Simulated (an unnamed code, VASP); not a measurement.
**LiSi3N2 in VASP and in the unnamed code**

INCAR

```
ALGO     = Normal         # electronic algorithm
EDIFF    = 1E-6           # SCF threshold, eV
EDIFFG   = -0.04          # ionic threshold
ENCUT    = 600            # plane-wave cutoff, eV
GGA      = PE             # functional
IBRION   = 2              # ionic algorithm
ISIF     = 3              # what is computed and relaxed
ISMEAR   = 0              # smearing method
LASPH    = T              # aspherical terms in the spheres
LCHARG   = F              # write CHGCAR
LREAL    = F              # projectors in reciprocal space
LWAVE    = F              # write WAVECAR
NELM     = 60             # most SCF steps
NSW      = 90             # ionic steps
PREC     = Accurate       # precision mode
SIGMA    = 0.1            # smearing width, eV
```

File KPOINTS:

```
k-points
0
Gamma
  6 6 4
```

File POSCAR:

```
LiSi3N2
1.0
    4.2321643600      0.0000000000      0.0000000000
   -2.1160821800      3.6651618500      0.0000000000
    0.0000000000      0.0000000000      5.4303703800
Li Si N
1 3 2
Direct
    0.3333333300      0.6666666700      0.5000000000
    0.0000000000      0.0000000000      0.7076736000
    0.0000000000      0.0000000000      0.2923264000
    0.6666666700      0.3333333300      0.0000000000
    0.3333333300      0.6666666700      0.1829064300
    0.3333333300      0.6666666700      0.8170935700
```

Input for the unnamed code:

```yaml
crystal:
  lattice:
    - [4.23216436, 0.0, 0.0]
    - [-2.11608218, 3.66516185, 0.0]
    - [0.0, 0.0, 5.43037038]
  atoms:
    - { symbol: Li, position: [0.33333333, 0.66666667, 0.5] }
    - { symbol: Si, position: [0.0, 0.0, 0.7076736] }
    - { symbol: Si, position: [0.0, 0.0, 0.2923264] }
    - { symbol: Si, position: [0.66666667, 0.33333333, 0.0] }
    - { symbol: "N", position: [0.33333333, 0.66666667, 0.18290643] }
    - { symbol: "N", position: [0.33333333, 0.66666667, 0.81709357] }
basis:
  ecutwfc: 420
kpoints:
  mp_grid: { grid: [6, 6, 4] }
hamiltonian:
  xc: pbe
scf:
  occupations: { method: gaussian, width: 0.1 }
  lower_state_search: "off"
output:
  forces: true
  stress: true
  eigenvalues: true
relax:
  adjacent_minimum: "off"
  f_tol: 0.04
  max_steps: 70
  cell: { stress_tol: 0.4 }
```

Alike in both runs: task relaxation of cell and atoms; functional PBE; k mesh 6 × 6 × 4; occupations gaussian, width 0.1 eV; no spin polarisation.

|  | VASP | unnamed code |
| --- | --- | --- |
| version | VASP 6.6.1 | unnamed code |
| potentials or method | VASP PAW PBE potentials, release 64 (Li_sv, Si, N) | scalar-relativistic, plane waves, PAW |
| plane-wave cutoff (eV) | 600 | 420 |
| valence electrons in the cell | 25 | 25 |

```csv
,VASP,unnamed code,unnamed code less VASP
"gap on the k mesh at the Fermi level, each at its own relaxed structure (eV)",none,none,-
relaxed volume (Å³/atom),13.96,13.95,-0.002
relaxed length of the cell vector where the two differ most in proportion (Å),4.435,4.434,-0.0004
```

A gap of «none» marks a metal or a gap that the smearing closes.

Noted on VASP's run: the cutoff is under 1.25 times that of the potentials, so the pressure is a little rough.

Time and hardware:

|  | VASP | unnamed code |
| --- | --- | --- |
| wall time | not given | 95 s |
| run on | 1 core | 1 thread |
| processor | virtual AMD Turin | AMD EPYC (Zen 3) |
| launch command | `mpirun -np 1 vasp_std > vasp.out` | `dft run input.yaml --threads 1 --pin off --max-ram 2560MiB --backend cpu --events-out ev --progress --plain --runs-dir out` |

Each run was timed once on a shared host, so it is rough. The unnamed code's time covers its whole relaxation, of 11 steps. The unnamed code was a development build. These times show the scale of the cost.
